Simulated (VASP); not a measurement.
Crystal: Be2TeO.

```xyz
4
Lattice="1.7423 1.0059 5.5594 -1.7423 1.0059 5.5594 0.0000 -2.0118 5.5594" Properties=species:S:1:pos:R:3 pbc="T T T"
O     0.0000    0.0000    0.0693
Te    0.0000    0.0000    8.3609
Be    0.0000    0.0000   10.7707
Be    0.0000    0.0000    1.6469
```

Base run:

| Property | Result |
| --- | --- |
| Program | VASP 6.6.1 |
| Functional | r2SCAN |
| Potentials or basis | VASP PAW PBE potentials, release 64 (O, Te, Be) |
| Cutoff | 660 eV |
| k mesh | 6 × 6 × 6 |
| Occupations | fermi-dirac, width 0.02 eV |
| Spin | no spin polarisation |

Its results: band gap on the k mesh zero (bands 8 and 9 overlap by 0.14 eV); pressure 0.2 GPa; largest force 0.043 eV/Å.

**Question.** The run is repeated on the same cell with these changes: functional from r2SCAN to PBE; cutoff from 660 eV to 600 eV. What comes out?

**Answer.** Band gap on the k mesh zero (bands 8 and 9 overlap by 0.32 eV); pressure 1.1 GPa; largest force 0.219 eV/Å.

Caveats: semilocal functionals underestimate gaps, and a narrow one can read as zero; spin-orbit coupling is left out, which moves the levels of the heavy elements; the PAW data sets were made with another functional, which shifts forces and pressure a little (at least some runs).

Wall times with 4 atoms in the input: PBE single point, 2.5 min; r2SCAN single point, 7.3 min. They ran on one MPI rank of Intel Xeon 8481C. Launch command: `mpirun -np 1 vasp_std > vasp.out`. Each time covers all that its run computed. The hosts were shared with other jobs.
